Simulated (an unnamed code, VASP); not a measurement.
Ga in VASP and in the unnamed code

```xyz
2
Lattice="1.3968 -4.0668 0.0000 1.3968 4.0668 0.0000 -0.1186 0.0000 3.3299" Properties=species:S:1:pos:R:3 pbc="T T T"
Ga    1.3672   -3.0013    0.8325
Ga    1.3079    3.0013    2.4974
```

Change from the starting cell: equal xx and yy strain of +1 %.

Alike in both runs: task single point; functional PBEsol; k mesh 14 × 14 × 11; occupations fermi-dirac, width 0.03 eV; no spin polarisation.

|  | VASP | unnamed code |
| --- | --- | --- |
| version | VASP 6.6.1 | unnamed code |
| potentials or method | VASP PAW PBE potentials, release 64 (Ga_d), cutoff 520 eV | all-electron LAPW, scalar-relativistic |

The unnamed code gave:

| Property | Result |
| --- | --- |
| pressure (GPa) | -2.8 |
| traceless stress, the component that is largest in VASP (GPa) | -0.14 |
| rms of the force components (eV/Å) | 0.104 |

What did VASP give for the same quantities?

Pressure (GPa): -2.9; traceless stress, the component that is largest in VASP (GPa): -0.13; rms of the force components (eV/Å): 0.104.

VASP's potentials were made for PBE, not for PBEsol. Atom by atom the forces differ by 0.000 eV/Å (rms over components). The unnamed code ran all-electron here, and VASP with PAW potentials.

How long it took:

- unnamed code: 127 s of wall time on 1 thread of an Arm Neoverse V1, started by `dft run input.yaml --threads 1 --pin off --max-ram 3072MiB --backend cpu --events-out ev --progress --plain --runs-dir out`.

Each run was timed once on a shared host, so it is rough. A run may also have computed things that aren't shown. The unnamed code was a development build. These times show the scale of the cost.
